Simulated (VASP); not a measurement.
# NbTe: single point with PBE0

Crystal: NbTe.

```
CELL_PARAMETERS angstrom
3.70297 0.00000 0.00000
-1.85149 3.20687 0.00000
0.00000 0.00000 3.69421
ATOMIC_POSITIONS crystal
Te 0.66667 0.33333 0.00000
Nb 0.00000 0.00000 0.50000
```

* Program: VASP 6.6.1
* Task: single point
* Functional: PBE0
* Potentials or basis: VASP PAW PBE potentials, release 64 (Te, Nb_sv)
* Cutoff: 520 eV
* k mesh: 4 × 4 × 4
* Occupations: fermi-dirac, width 0.05 eV
* Spin: no spin polarisation
* Dipole correction: no
* Grid for exact exchange (PRECFOCK): Normal
* Further INCAR settings: ALGO = Normal; EDIFF = 1e-07; NBANDS = 16
* Share of exact exchange: 0.25

```yaml
Pressure: -6.0 GPa
Band_gap_on_the_k_mesh: zero (an odd number of electrons rules out a gap without spin polarisation)
```

Stress tensor (GPa, compression positive):
```
-4.60  0.00  0.00
 0.00 -4.60  0.00
 0.00  0.00 -8.77
```

Levels at points of the mesh, in eV from the Fermi level:
```csv
k point,band 5,band 6,band 7,band 8,band 9,band 10,band 11,band 12,band 13,band 14
"(0.00, 0.00, 0.00)",-16.24,-4.13,-4.13,-3.77,-3.14,0.70,0.70,3.17,3.17,3.55
"(0.50, 0.00, 0.00)",-14.35,-8.62,-4.81,-3.44,-3.39,-0.43,2.01,2.38,3.83,4.58
"(0.00, 0.00, 0.50)",-14.71,-8.98,-3.45,-3.45,-1.57,-1.57,1.41,2.33,2.33,6.00
"(0.50, 0.00, 0.50)",-13.96,-7.20,-7.14,-5.31,-2.10,1.87,2.18,2.55,3.73,5.43
```

Wall time 18 min on 1 thread of AMD EPYC 7R13 Processor (Zen 3), on a shared host, peak memory 0.16 GiB.

Caveat: the k points lie up to 0.49 Å⁻¹ apart, too coarse for converged energies and pressures of a metal; the PAW data sets were made with another functional, which shifts forces and pressure a little; spin-orbit coupling is left out, which moves the levels of the heavy elements; an odd number of electrons without spin polarisation forces a metal; a magnetic or distorted state may lie lower.
